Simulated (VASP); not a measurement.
Here is a VASP 6.6.1 calculation.

Contents of INCAR:

```
ALGO     = Fast           # electronic algorithm
EDIFF    = 1E-6           # SCF threshold, eV
EDIFFG   = -0.04          # ionic threshold
ENCUT    = 600            # plane-wave cutoff, eV
GGA      = PE             # functional
IBRION   = 2              # ionic algorithm
ISIF     = 3              # what is computed and relaxed
ISMEAR   = 0              # smearing method
LASPH    = T              # aspherical terms in the spheres
LCHARG   = F              # write CHGCAR
LREAL    = F              # projectors in reciprocal space
LWAVE    = F              # write WAVECAR
NELM     = 60             # most SCF steps
NSW      = 90             # ionic steps
PREC     = Accurate       # precision mode
SIGMA    = 0.1            # smearing width, eV
```

File KPOINTS:

```
k-points
0
Gamma
  4 4 4
```

Contents of POSCAR:

```
Cs3Ga
1.0
    5.3187223222      0.0000000000      0.0000000000
    0.0000000000      5.3187223222      0.0000000000
    0.0000000000      0.0000000000      5.3187223222
Cs Ga
3 1
Direct
    0.0000000000      0.5000000000      0.5000000000
    0.5000000000      0.0000000000      0.5000000000
    0.5000000000      0.5000000000      0.0000000000
    0.0000000000      0.0000000000      0.0000000000
```

Potentials or basis: VASP PAW PBE potentials, release 64 (Cs_sv, Ga_d).

The run is started by

```sh
$ cat potpaw_PBE.64/Cs_sv/POTCAR potpaw_PBE.64/Ga_d/POTCAR > POTCAR
$ mpirun -np 1 vasp_std > vasp.out
```

Problem. Predict the space group after relaxing (to 0.1 Å).

Solution. Pm-3m (No. 221).

Problem. Predict the relaxed volume.

Solution. 67.69 Å³/atom.

Step by step:
| step | energy change (eV) | largest force (eV/Å) | pressure (GPa) | volume (Å³) |
| --- | --- | --- | --- | --- |
| 1 | 0.0000 | 0.0000 | 5.12 | 150.46 |
| 2 | -0.6372 | 0.0000 | 2.59 | 178.20 |
| 3 | -1.0915 | 0.0000 | 0.72 | 225.67 |
| 4 | -1.0430 | 0.0000 | -0.50 | 344.51 |
| 5 | -1.1798 | 0.0000 | -0.10 | 279.40 |
| 6 | -1.1829 | 0.0000 | 0.00 | 270.77 |

Caveat: the volume moved by over 15 % at a fixed basis, so the end points are rough.

Cost: the PBE cell relaxation behind this (4 atoms in its input) took 4.4 min of wall time on one MPI rank of Intel Xeon Platinum 8488C (Sapphire Rapids). The host was shared with other jobs, which can slow a run.
